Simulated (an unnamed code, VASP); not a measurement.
# BeH2 in VASP and in the unnamed code

```
CELL_PARAMETERS angstrom
3.53711 0.00000 0.00000
-1.76855 3.06323 0.00000
0.00000 0.00000 2.95360
ATOMIC_POSITIONS crystal
Be 0.33333 0.66667 0.93350
Be 0.66667 0.33333 0.43350
H 0.00000 0.00000 0.70369
H 0.00000 0.00000 0.20369
H 0.33333 0.66667 0.43343
H 0.66667 0.33333 0.93343
```

Alike in both runs: functional PBE; k mesh 4 × 4 × 3; occupations gaussian, width 0.15 eV; no spin polarisation.

The unnamed code relaxed the structure, and its values are those at the end. VASP's run is a single point on that final structure, the one shown.

|  | VASP | unnamed code |
| --- | --- | --- |
| version | VASP 6.6.1 | unnamed code |
| potentials or method | VASP PAW PBE potentials, release 64 (Be, H), cutoff 600 eV | scalar-relativistic, plane waves, PAW |
| valence electrons in the cell | 8 | 8 |

|  | VASP | unnamed code | unnamed code less VASP |
| --- | --- | --- | --- |
| gap on the k mesh at the Fermi level (eV) | none | none | - |
| pressure (GPa) | -0.3 | -0.3 | +0.05 |

A gap of «none» marks a metal or a gap that the smearing closes.

The k mesh is coarse, so the values compare programs but aren't converged.

Run times:

|  | VASP | unnamed code |
| --- | --- | --- |
| wall time | not given | 5 s |
| run on | 1 core | 1 thread |
| processor | Intel Xeon 8259CL | Intel Xeon 6975P-C (Granite Rapids) |
| launch command | `mpirun -np 1 vasp_std > vasp.out` | `dft run input.yaml --threads 1 --pin off --max-ram 2560MiB --backend cpu --events-out ev --progress --plain --runs-dir out` |

Each run was timed once on a shared host, so it is rough. The unnamed code's time covers its whole relaxation, of 11 steps. The unnamed code was a development build.
